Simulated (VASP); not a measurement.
# Cs (Im-3m) in VASP: notebook, part 2 of 2

VASP 6.6.1.

## 3. Electric field gradients, PBE

Input file INCAR:

```
SYSTEM = Cs
PREC     = Accurate       ! precision mode
ENCUT    = 520            ! plane-wave cutoff, eV
EDIFF    = 1E-8           ! SCF threshold, eV
ISMEAR   = -1             ! smearing method
SIGMA    = 0.05           ! smearing width, eV
LREAL    = .False.        ! projectors in reciprocal space
LASPH    = .True.         ! aspherical terms in the spheres
NELM     = 60             ! most SCF steps
ALGO     = Normal         ! electronic algorithm
ISIF     = 2              ! what is computed and relaxed
LWAVE    = .False.        ! write WAVECAR
LCHARG   = .False.        ! write CHGCAR
GGA      = PE             ! functional
LEFG     = .True.       
NBANDS   = 10             ! bands
```

Input file KPOINTS:

```
regular mesh
0
Gamma
  4 4 4
  0 0 0
```

Input file POSCAR:

```
Cs
1.0
   -3.0225000000      3.0225000000      3.0225000000
    3.0225000000     -3.0225000000      3.0225000000
    3.0225000000      3.0225000000     -3.0225000000
Cs
1
Direct
    0.0000000000      0.0000000000      0.0000000000
```

Potentials or basis: VASP PAW PBE potentials, release 64 (Cs_sv).

The run is started by

```console
$ cat potpaw_PBE.64/Cs_sv/POTCAR > POTCAR
$ mpirun -np 1 vasp_std > vasp.out
```

OUTCAR:

```text
SYSTEM = Cs
   PREC = Accurate
   ENCUT = 520
   EDIFF = 1E-8
   ISMEAR = -1
   LREAL = .False.
   LASPH = .True.
   NELM = 60
   ISIF = 2
   GGA = PE

 ion  position               nearest neighbor table
   1  0.000  0.000  0.000-

  LATTYP: Found a body centered cubic cell.
 ALAT       =     6.0450000000

  Lattice vectors:

 A1 = (  -3.0225000000,   3.0225000000,   3.0225000000)
 A2 = (   3.0225000000,  -3.0225000000,   3.0225000000)
 A3 = (   3.0225000000,   3.0225000000,  -3.0225000000)

Analysis of symmetry for initial positions (statically):
=====================================================================
 Subroutine PRICEL returns:
 Original cell was already a primitive cell.

 Routine SETGRP: Setting up the symmetry group for a
 body centered cubic supercell.

 Subroutine GETGRP returns: Found 48 space group operations
 (whereof 48 operations were pure point group operations)
 out of a pool of 48 trial point group operations.

The static configuration has the point symmetry O_h .

Analysis of symmetry for dynamics (positions and initial velocities):
=====================================================================
 Subroutine PRICEL returns:
 Original cell was already a primitive cell.

 Routine SETGRP: Setting up the symmetry group for a
 body centered cubic supercell.

 Subroutine GETGRP returns: Found 48 space group operations
 (whereof 48 operations were pure point group operations)
 out of a pool of 48 trial point group operations.

The dynamic configuration has the point symmetry O_h .

 Subroutine INISYM returns: Found 48 space group operations
[... 140 lines left out ...]
      6       3.0763      0.00000
      7       3.0763      0.00000
      8       3.0763      0.00000
      9       3.9643      0.00000
     10       3.9643      0.00000
[... 79 lines left out ...]
 k-point     8 :       0.5000    0.5000    0.5000
  band No.  band energies     occupation
      1     -23.2588      2.00000
      2     -10.1220      2.00000
      3     -10.1220      2.00000
      4     -10.1220      2.00000
      5       1.1721      0.00001
      6       1.1721      0.00001
      7       3.6775      0.00000
      8       3.6775      0.00000
      9       3.6775      0.00000
     10       5.0949      0.00000

------------------------ aborting loop because EDIFF is reached ----------------------------------------

  FORCE on cell =-STRESS in cart. coord.  units (eV):
  Direction    XX          YY          ZZ          XY          YZ          ZX
  --------------------------------------------------------------------------------------
  -------------------------------------------------------------------------------------
  Total        0.0907197      0.0907197      0.0907197     -0.0000000     -0.0000000      0.0000000
  in kB        1.3159914      1.3159914      1.3159914     -0.0000000     -0.0000000      0.0000000
  external PRESSURE =       1.3159914 kB  Pullay stress =       0.0000000 kB

 VOLUME and BASIS-vectors are now :
 -----------------------------------------------------------------------------
  energy-cutoff  :      520.00
  volume of cell :      110.45
      direct lattice vectors                 reciprocal lattice vectors
    -3.022500000  3.022500000  3.022500000     0.000000000  0.165425972  0.165425972
     3.022500000 -3.022500000  3.022500000     0.165425972  0.000000000  0.165425972
     3.022500000  3.022500000 -3.022500000     0.165425972  0.165425972  0.000000000

 POSITION                                       TOTAL-FORCE (eV/Angst)
 -----------------------------------------------------------------------------------
      0.00000      0.00000      0.00000         0.000000     -0.000000      0.000000
 -----------------------------------------------------------------------------------
    total drift:                               -0.000000      0.000000     -0.000000

  FREE ENERGIE OF THE ION-ELECTRON SYSTEM (eV)
  ---------------------------------------------------
  free  energy   TOTEN  =        -0.8113460388 eV

  energy  without entropy=       -0.7793020246  energy(sigma->0) =       -0.79532403

 Electric field gradients (V/A^2)
---------------------------------------------------------------------
 ion       V_xx      V_yy      V_zz      V_xy      V_xz      V_yz
---------------------------------------------------------------------
   1       0.000    -0.000     0.000    -0.000    -0.000    -0.000
---------------------------------------------------------------------

 Electric field gradients after diagonalization (V/A^2)
 (convention: |V_zz| > |V_xx| > |V_yy|)
----------------------------------------------------------------------
 ion       V_xx      V_yy      V_zz     asymmetry (V_yy - V_xx)/ V_zz
----------------------------------------------------------------------
   1       0.000     0.000    -0.001       0.000
----------------------------------------------------------------------

           NMR quadrupolar parameters

 Cq : quadrupolar parameter    Cq=e*Q*V_zz/h
 eta: asymmetry parameters     (V_yy - V_xx)/ V_zz
 Q  : nuclear electric quadrupole moment in mb (millibarn)
----------------------------------------------------------------------
 ion       Cq(MHz)       eta       Q (mb)
----------------------------------------------------------------------
   1      -0.000       0.000       1.000
----------------------------------------------------------------------
```

OSZICAR:

```text
N       E                     dE             d eps       ncg     rms          rms(c)
DAV:   1     0.481079195477E+02    0.48108E+02   -0.30853E+03   160   0.639E+02
DAV:   2     0.348214299782E+01   -0.44626E+02   -0.43550E+02   228   0.108E+02
DAV:   3    -0.745358895517E+00   -0.42275E+01   -0.42209E+01   188   0.358E+01
DAV:   4    -0.809899804968E+00   -0.64541E-01   -0.64529E-01   194   0.518E+00
DAV:   5    -0.810246475805E+00   -0.34667E-03   -0.34665E-03   214   0.335E-01    0.128E-01
DAV:   6    -0.810496532603E+00   -0.25006E-03   -0.14183E-03   180   0.183E-01    0.850E-02
DAV:   7    -0.811231029125E+00   -0.73450E-03   -0.30349E-03   190   0.276E-01    0.370E-02
DAV:   8    -0.811345562895E+00   -0.11453E-03   -0.13038E-04   174   0.743E-02    0.389E-03
DAV:   9    -0.811346727005E+00   -0.11641E-05   -0.29268E-06   230   0.943E-03    0.268E-03
DAV:  10    -0.811345814559E+00    0.91245E-06   -0.62535E-07   198   0.418E-03    0.458E-04
DAV:  11    -0.811345960927E+00   -0.14637E-06   -0.15762E-08   190   0.738E-04    0.168E-04
DAV:  12    -0.811346034229E+00   -0.73302E-07   -0.58915E-09   170   0.378E-04    0.394E-05
DAV:  13    -0.811346038812E+00   -0.45831E-08   -0.13943E-10    92   0.729E-05
   1 F= -.81134604E+00 E0= -.79532403E+00  d E =-.320440E-01
```

stdout:

```text
POSCAR found type information on POSCAR Cs
 POSCAR found :  1 types and       1 ions
 scaLAPACK will be used
 LDA part: xc-table for (Slater+PW92), standard interpolation
 POSCAR, INCAR and KPOINTS ok, starting setup
 FFT: planning ... GRIDC
 FFT: planning ... GRID_SOFT
 FFT: planning ... GRID
 WAVECAR not read
 entering main loop
ion   1
```

It took 6.1 s on 1 thread of Intel Xeon 6975P-C (Granite Rapids), shared host; peak memory 0.23 GiB.

What came out:

| Quantity | Value |
| --- | --- |
| Free energy | -0.8113 eV |
| Pressure | 0.1 GPa |
| Band gap on the k mesh | zero (an odd number of electrons rules out a gap without spin polarisation) |
| Largest electric field gradient by atom | under 0.05 V/Å² on every atom |

Caveat: the k points lie up to 0.37 Å⁻¹ apart, too coarse for converged energies and pressures of a metal; spin-orbit coupling is left out, which moves the levels of the heavy elements.

## 4. Electric field gradients, PBE

Input file INCAR:

```
SYSTEM = Cs
ALGO     = Normal         ! electronic algorithm
EDIFF    = 1E-8           ! SCF threshold, eV
ENCUT    = 520            ! plane-wave cutoff, eV
GGA      = PE             ! functional
ISIF     = 2              ! what is computed and relaxed
ISMEAR   = -1             ! smearing method
LASPH    = .TRUE.         ! aspherical terms in the spheres
LCHARG   = .FALSE.        ! write CHGCAR
LEFG     = .TRUE.       
LREAL    = .FALSE.        ! projectors in reciprocal space
LWAVE    = .FALSE.        ! write WAVECAR
NBANDS   = 10             ! bands
NELM     = 60             ! most SCF steps
PREC     = Accurate       ! precision mode
SIGMA    = 0.05           ! smearing width, eV
```

Input file KPOINTS:

```
k-points
0
G
  7 7 7
  0 0 0
```

POSCAR is that of step 3.

Potentials or basis: VASP PAW PBE potentials, release 64 (Cs_sv).

The run is started by

```console
$ cat potpaw_PBE.64/Cs_sv/POTCAR > POTCAR
$ mpirun -np 1 vasp_std > vasp.out
```

OUTCAR:

```text
SYSTEM = Cs
   EDIFF = 1E-8
   ENCUT = 520
   GGA = PE
   ISIF = 2
   ISMEAR = -1
   LASPH = .TRUE.
   LREAL = .FALSE.
   NELM = 60
   PREC = Accurate

 ion  position               nearest neighbor table
   1  0.000  0.000  0.000-

  LATTYP: Found a body centered cubic cell.
 ALAT       =     6.0450000000

  Lattice vectors:

 A1 = (  -3.0225000000,   3.0225000000,   3.0225000000)
 A2 = (   3.0225000000,  -3.0225000000,   3.0225000000)
 A3 = (   3.0225000000,   3.0225000000,  -3.0225000000)

Analysis of symmetry for initial positions (statically):
=====================================================================
 Subroutine PRICEL returns:
 Original cell was already a primitive cell.

 Routine SETGRP: Setting up the symmetry group for a
 body centered cubic supercell.

 Subroutine GETGRP returns: Found 48 space group operations
 (whereof 48 operations were pure point group operations)
 out of a pool of 48 trial point group operations.

The static configuration has the point symmetry O_h .

Analysis of symmetry for dynamics (positions and initial velocities):
=====================================================================
 Subroutine PRICEL returns:
 Original cell was already a primitive cell.

 Routine SETGRP: Setting up the symmetry group for a
 body centered cubic supercell.

 Subroutine GETGRP returns: Found 48 space group operations
 (whereof 48 operations were pure point group operations)
 out of a pool of 48 trial point group operations.

The dynamic configuration has the point symmetry O_h .

 Subroutine INISYM returns: Found 48 space group operations
 (whereof 48 operations are pure point group operations),
 and found     1 'primitive' translations

----------------------------------------------------------------------------------------

                                     Primitive cell

  volume of cell :     110.4483

  direct lattice vectors                    reciprocal lattice vectors
    -3.022500000  3.022500000  3.022500000     0.000000000  0.165425972  0.165425972
     3.022500000 -3.022500000  3.022500000     0.165425972  0.000000000  0.165425972
     3.022500000  3.022500000 -3.022500000     0.165425972  0.165425972  0.000000000

  length of vectors
     5.235123566  5.235123566  5.235123566     0.233947653  0.233947653  0.233947653

  position of ions in fractional coordinates (direct lattice)
     0.000000000  0.000000000  0.000000000

  ion indices of the primitive-cell ions
   primitive index   ion index
                 1           1

----------------------------------------------------------------------------------------

 KPOINTS: k-points

Automatic generation of k-mesh.
 Grid dimensions read from file:
 generate k-points for:    7    7    7

 Generating k-lattice:

  Cartesian coordinates                     Fractional coordinates (reciprocal lattice)
[... 62 lines left out ...]
   ISYM   =      2    0-nonsym 1-usesym 2-fastsym
   POTIM  = 0.5000    time-step for ionic-motion
   TEBEG  =    0.0;   TEEND  =   0.0 temperature during run
   PSTRESS=    0.0 pullay stress
   NELECT =       9.0000    total number of electrons
   NUPDOWN=      -1.0000    fix difference up-down
   EMIN   =  10.00;   EMAX   =-10.00  energy-range for DOS
   EFERMI =   0.00;   METHOD = LEGACY
   ISMEAR =    -1;   SIGMA  =   0.05  broadening in eV -4-tet -1-fermi 0-gaus
   EFERMI_NEDOS =   21; number of points for ismear=-14 and -15
   IALGO  =     38    algorithm
   IMIX   =      4    mixing-type and parameters
     AMIX     =   0.40;   BMIX     =  1.00
     AMIX_MAG =   1.60;   BMIX_MAG =  1.00
  volume/ion in A,a.u.               =     110.45       745.34
  Fermi-wavevector in a.u.,A,eV,Ry     =   0.709746  1.341225  6.853782  0.503739
  Thomas-Fermi vector in A             =   1.796409
   LORBIT       =      0    0 simple, 1 ext, 2 COOP (PROOUT), +10 PAW based schemes
   GGA     = PE    functional components
   LHFCALC =     F    Hartree Fock is set to
   AEXX    =    0.0000 exact exchange contribution
   IVDW    =     0    specifies the selected vdW correction
   LEPSILON=     F    determine dielectric tensor
   LRPA    =     F    only Hartree local field effects (RPA)
 non-spin polarized calculation
  energy-cutoff  :      520.00
  volume of cell :      110.45
 maximum number of plane-waves:      3043
   NGX = 19   NGY = 19   NGZ = 19

 number of electron       8.9999998 magnetization

 Free energy of the ion-electron system (eV)
  ---------------------------------------------------
  ext. energy  EPLUGINS =         0.00000000
  ---------------------------------------------------
  free energy    TOTEN  =        -0.85564487 eV

  energy without entropy =       -0.84493227  energy(sigma->0) =       -0.85028857

 E-fermi :   0.5653     XC(G=0):  -5.5099

 val. band max:        0.5572010995   @ k =  -0.2857   0.4286   0.1429
 cond. band min:       0.6219596914   @ k =  -0.4286   0.4286   0.1429
 fundamental gap:      0.0647585919
 Fermi energy:         0.5653353303

 k-point     1 :       0.0000    0.0000    0.0000
  band No.  band energies     occupation
      1     -23.2802      2.00000
      2     -10.0166      2.00000
      3     -10.0166      2.00000
      4     -10.0166      2.00000
      5      -1.1626      2.00000
      6       3.0742      0.00000
      7       3.0742      0.00000
      8       3.0742      0.00000
      9       3.9596      0.00000
     10       3.9596      0.00000
[... 235 lines left out ...]
 k-point    20 :      -0.4286    0.4286    0.4286
  band No.  band energies     occupation
      1     -23.2663      2.00000
      2     -10.1276      2.00000
      3     -10.1223      2.00000
      4     -10.1223      2.00000
      5       1.1579      0.00001
      6       1.2448      0.00000
      7       3.3614      0.00000
      8       3.4606      0.00000
      9       3.4606      0.00000
     10       4.9184      0.00000

------------------------ aborting loop because EDIFF is reached ----------------------------------------

  FORCE on cell =-STRESS in cart. coord.  units (eV):
  Direction    XX          YY          ZZ          XY          YZ          ZX
  --------------------------------------------------------------------------------------
  -------------------------------------------------------------------------------------
  Total        0.0782813      0.0782813      0.0782813      0.0000000      0.0000000     -0.0000000
  in kB        1.1355585      1.1355585      1.1355585      0.0000000      0.0000000     -0.0000000
  external PRESSURE =       1.1355585 kB  Pullay stress =       0.0000000 kB

 VOLUME and BASIS-vectors are now :
 -----------------------------------------------------------------------------
  energy-cutoff  :      520.00
  volume of cell :      110.45
      direct lattice vectors                 reciprocal lattice vectors
    -3.022500000  3.022500000  3.022500000     0.000000000  0.165425972  0.165425972
     3.022500000 -3.022500000  3.022500000     0.165425972  0.000000000  0.165425972
     3.022500000  3.022500000 -3.022500000     0.165425972  0.165425972  0.000000000

 POSITION                                       TOTAL-FORCE (eV/Angst)
 -----------------------------------------------------------------------------------
      0.00000      0.00000      0.00000         0.000000      0.000000     -0.000000
 -----------------------------------------------------------------------------------
    total drift:                               -0.000000     -0.000000     -0.000000

  FREE ENERGIE OF THE ION-ELECTRON SYSTEM (eV)
  ---------------------------------------------------
  free  energy   TOTEN  =        -0.8556448711 eV

  energy  without entropy=       -0.8449322730  energy(sigma->0) =       -0.85028857

 Electric field gradients (V/A^2)
---------------------------------------------------------------------
 ion       V_xx      V_yy      V_zz      V_xy      V_xz      V_yz
---------------------------------------------------------------------
   1       0.000    -0.000     0.000    -0.000    -0.000    -0.000
---------------------------------------------------------------------

 Electric field gradients after diagonalization (V/A^2)
 (convention: |V_zz| > |V_xx| > |V_yy|)
----------------------------------------------------------------------
 ion       V_xx      V_yy      V_zz     asymmetry (V_yy - V_xx)/ V_zz
----------------------------------------------------------------------
   1       0.000     0.000    -0.001       0.000
----------------------------------------------------------------------

           NMR quadrupolar parameters

 Cq : quadrupolar parameter    Cq=e*Q*V_zz/h
 eta: asymmetry parameters     (V_yy - V_xx)/ V_zz
 Q  : nuclear electric quadrupole moment in mb (millibarn)
----------------------------------------------------------------------
 ion       Cq(MHz)       eta       Q (mb)
----------------------------------------------------------------------
   1      -0.000       0.000       1.000
----------------------------------------------------------------------
```

Wall time 10 s (1 thread of Intel Xeon 6975P-C (Granite Rapids), shared host); peak memory 0.23 GiB.

What came out:

```
Free energy                             : -0.8556 eV
Pressure                                : 0.1 GPa
Band gap on the k mesh                  : zero (an odd number of electrons rules out a gap without spin polarisation)
Largest electric field gradient by atom : under 0.05 V/Å² on every atom
```

Levels at points of the mesh, in eV from the Fermi level:
| k point | band 1 | band 2 | band 3 | band 4 | band 5 | band 6 | band 7 | band 8 | band 9 | band 10 |
| --- | --- | --- | --- | --- | --- | --- | --- | --- | --- | --- |
| (0.00, 0.00, 0.00) | -23.85 | -10.58 | -10.58 | -10.58 | -1.73 | 2.51 | 2.51 | 2.51 | 3.39 | 3.39 |

Caveat: spin-orbit coupling is left out, which moves the levels of the heavy elements.

## 5. The runs side by side

| k mesh | gap on the mesh (eV) | pressure (GPa) |
| --- | --- | --- |
| 3 × 3 × 3 | none | 0.0 |
| 4 × 4 × 4 | none | 0.1 |
| 7 × 7 × 7 | none | 0.1 |

Alike in all rows: task electric field gradients; level PBE; potentials or basis VASP PAW PBE potentials, release 64 (Cs_sv); no spin polarisation; cell as given; cutoff (eV) 520; smearing fermi-dirac 0.05 eV.

Caveats: some runs use coarse meshes; spin-orbit coupling is left out, which moves the levels of the heavy elements.

Total energies depend on the potentials used, so only differences within one code and one set of settings carry meaning.

The gap in the log of VASP goes by the Fermi energy; the results here count the filled bands.